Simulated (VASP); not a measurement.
# RuS2 in VASP: further runs

Aim: see how the results for RuS2 move with the level of theory and the settings. Levels: r2SCAN, r2SCAN+D3(BJ). Tasks: single point.

All numbers are computed with VASP 6.6.1; they aren't measurements. Logs are shortened: lines on timing, memory, paths and dates and some standing lists are left out, and cuts for length are marked.

## 1. The cell of the first run

The cell holds a slab with vacuum, 3 atoms: a = 3.243 Å, b = 3.243 Å, c = 22.005 Å, α = 88.47°, β = 88.47°, γ = 119.34°.

## 2. Single point, r2SCAN

Input file POSCAR:

```
RuS2
1.0
    1.6377600000      2.7993230000      0.0000000000
    1.6377600000     -2.7993230000      0.0000000000
    1.1631550000      0.0000000000    -21.9741550000
Ru S
1 2
Direct
    0.9284000000      0.0716000000      0.0000000000
    0.2895000000      0.7617000000      0.9289100000
    0.2383000000      0.7105000000      0.0710900000
```

Input file INCAR.step1:

```
SYSTEM = RuS2
PREC = Accurate
ENCUT = 550
ISMEAR = -1
SIGMA = 0.0102
LREAL = .FALSE.
LASPH = .TRUE.
NELM = 120
NBANDS = 20
GGA = PE
ALGO = Normal
EDIFF = 1E-5
LWAVE = .TRUE.
LCHARG = .FALSE.
GGA_COMPAT = .FALSE.
```

Input file INCAR.step2:

```
SYSTEM = RuS2
PREC = Accurate
ENCUT = 550
EDIFF = 1E-6
ISMEAR = -1
SIGMA = 0.0102
LREAL = .FALSE.
LASPH = .TRUE.
NELM = 120
ALGO = Normal
ISIF = 2
LWAVE = .FALSE.
LCHARG = .TRUE.
METAGGA = R2SCAN
LMIXTAU = .TRUE.
LELF = .TRUE.
LVHAR = .TRUE.
NBANDS = 20
ISTART = 1
GGA_COMPAT = .FALSE.
```

Input file KPOINTS:

```
regular mesh
0
G
  6 6 1
  0 0 0
```

Potentials or basis: VASP PAW PBE potentials, release 64 (Ru_pv, S).

Started as:

```sh
cat potpaw_PBE.64/Ru_pv/POTCAR potpaw_PBE.64/S/POTCAR > POTCAR
cp INCAR.step1 INCAR
mpirun -np 1 vasp_std > vasp.out
cp INCAR.step2 INCAR
mpirun -np 1 vasp_std > vasp.out
```

OUTCAR:

```text
SYSTEM = RuS2
   PREC = Accurate
   ENCUT = 550
   EDIFF = 1E-6
   ISMEAR = -1
   LREAL = .FALSE.
   LASPH = .TRUE.
   NELM = 120
   ISIF = 2
   METAGGA = R2SCAN
   ISTART = 1

 ion  position               nearest neighbor table
   1  0.928  0.072  0.000-   3 2.44   2 2.44   3 2.44   2 2.44   2 2.44   3 2.44
   2  0.289  0.762  0.929-   1 2.44   1 2.44   1 2.44
   3  0.238  0.711  0.071-   1 2.44   1 2.44   1 2.44

  LATTYP: Found a base centered monoclinic cell.
 ALAT       =     3.2755200000
 B/A-ratio  =     1.7092388384
 C/A-ratio  =     6.7179922670
 COS(beta)  =    -0.0528588654

  Lattice vectors:

 A1 = (  -1.6377600000,  -2.7993230000,   0.0000000000)
 A2 = (  -1.6377600000,   2.7993230000,   0.0000000000)
 A3 = (   1.1631550000,   0.0000000000, -21.9741550000)

Analysis of symmetry for initial positions (statically):
=====================================================================
 Subroutine PRICEL returns:
 Original cell was already a primitive cell.

 Routine SETGRP: Setting up the symmetry group for a
 base centered monoclinic supercell.

 Subroutine GETGRP returns: Found  2 space group operations
 (whereof  2 operations were pure point group operations)
 out of a pool of  4 trial point group operations.

The static configuration has the point symmetry C_2 .

Analysis of symmetry for dynamics (positions and initial velocities):
=====================================================================
 Subroutine PRICEL returns:
 Original cell was already a primitive cell.

 Routine SETGRP: Setting up the symmetry group for a
 base centered monoclinic supercell.

 Subroutine GETGRP returns: Found  2 space group operations
 (whereof  2 operations were pure point group operations)
 out of a pool of  4 trial point group operations.

The dynamic configuration has the point symmetry C_2 .

 Subroutine INISYM returns: Found  2 space group operations
 (whereof  2 operations are pure point group operations),
 and found     1 'primitive' translations

----------------------------------------------------------------------------------------

                                     Primitive cell

  volume of cell :     201.4863

  direct lattice vectors                    reciprocal lattice vectors
     1.637760000  2.799323000  0.000000000     0.305295037  0.178614615  0.016160141
     1.637760000 -2.799323000  0.000000000     0.305295037 -0.178614615  0.016160141
     1.163155000  0.000000000-21.974155000     0.000000000  0.000000000 -0.045508007
[... 66 lines left out ...]
   ISTART =      1    job   : 0-new  1-cont  2-samecut
   ICHARG =      0    charge: 1-file 2-atom 10-const
   ISPIN  =      1    spin polarized calculation?
   LNONCOLLINEAR =      F non collinear calculations
   LSORBIT =      F    spin-orbit coupling
   LASPH  =      T    aspherical Exc in radial PAW
   ENCUT  =  550.0 eV  40.42 Ry    6.36 a.u.   6.20  6.20 42.08*2*pi/ulx,y,z
   NELM   =    120;   NELMIN=  2; NELMDL=  0     # of ELM steps
   EDIFF  = 0.1E-05   stopping-criterion for ELM
   LREAL  =      F    real-space projection
[... 7 lines left out ...]
   TEBEG  =    0.0;   TEEND  =   0.0 temperature during run
   PSTRESS=    0.0 pullay stress
   NELECT =      26.0000    total number of electrons
   NUPDOWN=      -1.0000    fix difference up-down
   EMIN   =  10.00;   EMAX   =-10.00  energy-range for DOS
   EFERMI =   0.00;   METHOD = LEGACY
   ISMEAR =    -1;   SIGMA  =   0.01  broadening in eV -4-tet -1-fermi 0-gaus
   EFERMI_NEDOS =   21; number of points for ismear=-14 and -15
   IALGO  =     38    algorithm
   IMIX   =      4    mixing-type and parameters
     AMIX     =   0.40;   BMIX     =  1.00
     AMIX_MAG =   1.60;   BMIX_MAG =  1.00
  volume/ion in A,a.u.               =      67.16       453.23
  Fermi-wavevector in a.u.,A,eV,Ry     =   0.827277  1.563326  9.311647  0.684387
  Thomas-Fermi vector in A             =   1.939453
   LORBIT       =      0    0 simple, 1 ext, 2 COOP (PROOUT), +10 PAW based schemes
   METAGGA = R2SCAN    functional components
   LHFCALC =     F    Hartree Fock is set to
   AEXX    =    0.0000 exact exchange contribution
   IVDW    =     0    specifies the selected vdW correction
   LEPSILON=     F    determine dielectric tensor
   LRPA    =     F    only Hartree local field effects (RPA)
 non-spin polarized calculation
  energy-cutoff  :      550.00
  volume of cell :      201.49
 maximum number of plane-waves:      5936
 NGX is ok and might be reduce to    28

 number of electron      25.9999996 magnetization

 Free energy of the ion-electron system (eV)
  ---------------------------------------------------
  ext. energy  EPLUGINS =         0.00000000
  ---------------------------------------------------
  free energy    TOTEN  =       -41.67062320 eV

  energy without entropy =      -41.66787325  energy(sigma->0) =      -41.66924823

 E-fermi :  -1.8005     XC(G=0):  -3.4302

 val. band max:       -1.8078267519   @ k =   0.1667   0.1667   0.0000
 cond. band min:      -1.7409756694   @ k =   0.1667   0.1667   0.0000
 fundamental gap:      0.0668510825
 Fermi energy:        -1.8004928907

 k-point     1 :       0.0000    0.0000    0.0000
  band No.  band energies     occupation
      1     -46.6439      2.00000
      2     -46.4985      2.00000
      3     -46.4612      2.00000
      4     -17.3325      2.00000
      5     -16.1750      2.00000
      6      -8.3809      2.00000
[... 288 lines left out ...]
     19       5.4599      0.00000
     20       6.3592      0.00000

------------------------ aborting loop because EDIFF is reached ----------------------------------------

  FORCE on cell =-STRESS in cart. coord.  units (eV):
  Direction    XX          YY          ZZ          XY          YZ          ZX
  --------------------------------------------------------------------------------------
  -------------------------------------------------------------------------------------
  Total       -1.4847007     -1.6008054     -5.3096284      0.0000000      0.0000000     -0.0146143
  in kB      -11.8060342    -12.7292754    -42.2210725      0.0000000      0.0000000     -0.1162100
  external PRESSURE =     -22.2521274 kB  Pullay stress =       0.0000000 kB

 VOLUME and BASIS-vectors are now :
 -----------------------------------------------------------------------------
  energy-cutoff  :      550.00
  volume of cell :      201.49
      direct lattice vectors                 reciprocal lattice vectors
     1.637760000  2.799323000  0.000000000     0.305295037  0.178614615  0.016160141
     1.637760000 -2.799323000  0.000000000     0.305295037 -0.178614615  0.016160141
     1.163155000  0.000000000-21.974155000     0.000000000  0.000000000 -0.045508007

 POSITION                                       TOTAL-FORCE (eV/Angst)
 -----------------------------------------------------------------------------------
      1.63776      2.39846      0.00000         0.000000      0.023389      0.000000
      2.80208     -1.32184    -20.41201        -0.004651     -0.011694     -1.692513
      1.63660     -1.32184     -1.56214         0.004651     -0.011694      1.692513
 -----------------------------------------------------------------------------------
    total drift:                               -0.000000     -0.000072     -0.000000

  FREE ENERGIE OF THE ION-ELECTRON SYSTEM (eV)
  ---------------------------------------------------
  free  energy   TOTEN  =       -41.6706232041 eV

  energy  without entropy=      -41.6678732489  energy(sigma->0) =      -41.66924823
```

OSZICAR.step1:

```text
N       E                     dE             d eps       ncg     rms          rms(c)
DAV:   1     0.164170651750E+03    0.16417E+03   -0.11929E+04   624   0.106E+03
DAV:   2    -0.647754671921E+01   -0.17065E+03   -0.16657E+03   724   0.241E+02
DAV:   3    -0.182654646139E+02   -0.11788E+02   -0.11607E+02   664   0.579E+01
[... 12 lines left out ...]
DAV:  16    -0.175763047945E+02   -0.88069E-04   -0.11444E-05   480   0.130E-02    0.672E-03
DAV:  17    -0.175763553172E+02   -0.50523E-04   -0.28284E-06   404   0.862E-03    0.312E-03
DAV:  18    -0.175763779531E+02   -0.22636E-04   -0.38871E-07   368   0.310E-03    0.193E-03
DAV:  19    -0.175763914929E+02   -0.13540E-04   -0.37570E-07   376   0.216E-03    0.955E-04
DAV:  20    -0.175763936183E+02   -0.21254E-05   -0.95870E-08   380   0.153E-03
   1 F= -.17576394E+02 E0= -.17575220E+02  d E =-.234732E-02
```

It took 5.4 min on 1 thread of Intel Xeon (Emerald Rapids), shared host; peak memory 0.4 GiB.

Results:

* Free energy: -41.6706 eV
* Largest force: 1.693 eV/Å
* Band gap on the k mesh: zero (bands 13 and 14 overlap by 1.16 eV)

Forces on the atoms (eV/Å):
```
Ru   0.000  0.023  0.000
S   -0.005 -0.012 -1.693
S    0.005 -0.012  1.693
```

Caveat: the k points lie up to 0.37 Å⁻¹ apart, too coarse for converged energies and pressures of a metal; there is no dipole correction, which matters where the two faces differ; the PAW data sets were made with another functional, which shifts forces and pressure a little.

## 3. Single point, r2SCAN+D3(BJ)

POSCAR is that of step 2.

Input file INCAR.step1:

```
SYSTEM = RuS2
  PREC = Accurate
  ENCUT = 550
  ISMEAR = -1
  SIGMA = 0.0102
  LREAL = .False.
  LASPH = .True.
  NELM = 120
  NBANDS = 20
  GGA = PE
  ALGO = Normal
  EDIFF = 1E-5
  LWAVE = .True.
  LCHARG = .False.
  GGA_COMPAT = .False.
```

Input file INCAR.step2:

```
SYSTEM = RuS2
  PREC = Accurate
  ENCUT = 550
  EDIFF = 1E-6
  ISMEAR = -1
  SIGMA = 0.0102
  LREAL = .False.
  LASPH = .True.
  NELM = 120
  ALGO = Normal
  ISIF = 2
  LWAVE = .False.
  LCHARG = .True.
  METAGGA = R2SCAN
  LMIXTAU = .True.
  IVDW = 12
  VDW_S6 = 1.0
  VDW_S8 = 0.78981345
  VDW_A1 = 0.49484001
  VDW_A2 = 5.73083694
  LELF = .True.
  LVHAR = .True.
  NBANDS = 20
  ISTART = 1
  GGA_COMPAT = .False.
```

Input file KPOINTS:

```
Automatic mesh
0
Gamma
  6 6 1
  0 0 0
```

Potentials or basis: VASP PAW PBE potentials, release 64 (Ru_pv, S).

Started as:

```sh
cat potpaw_PBE.64/Ru_pv/POTCAR potpaw_PBE.64/S/POTCAR > POTCAR
cp INCAR.step1 INCAR
mpirun -np 1 vasp_std > vasp.out
cp INCAR.step2 INCAR
mpirun -np 1 vasp_std > vasp.out
```

Wall time 4.5 min (1 thread of Intel Xeon (Emerald Rapids), shared host); peak memory 0.41 GiB.

It converged, with:

| Item | Value |
| --- | --- |
| Free energy | -41.9981 eV |
| Largest force | 1.719 eV/Å |
| Band gap on the k mesh | zero (bands 13 and 14 overlap by 1.16 eV) |
| Dispersion energy per atom | -0.109 eV |

Forces on the atoms (eV/Å):
```
Ru   0.000  0.023  0.000
S   -0.005 -0.012 -1.719
S    0.005 -0.012  1.719
```

Levels at points of the mesh, in eV from the Fermi level:
| k point | band 11 | band 12 | band 13 | band 14 | band 15 | band 16 |
| --- | --- | --- | --- | --- | --- | --- |
| (0.00, 0.00, 0.00) | -2.80 | -1.93 | 1.01 | 1.02 | 1.16 | 1.28 |
| (0.50, 0.00, 0.00) | -2.42 | -2.22 | -0.48 | -0.15 | 1.88 | 2.02 |
| (0.50, 0.50, 0.00) | -2.52 | -2.15 | -0.50 | -0.12 | 1.82 | 2.00 |

Caveat: the k points lie up to 0.37 Å⁻¹ apart, too coarse for converged energies and pressures of a metal; there is no dipole correction, which matters where the two faces differ; the PAW data sets were made with another functional, which shifts forces and pressure a little.

The gap in the log of VASP goes by the Fermi energy; the results here count the filled bands.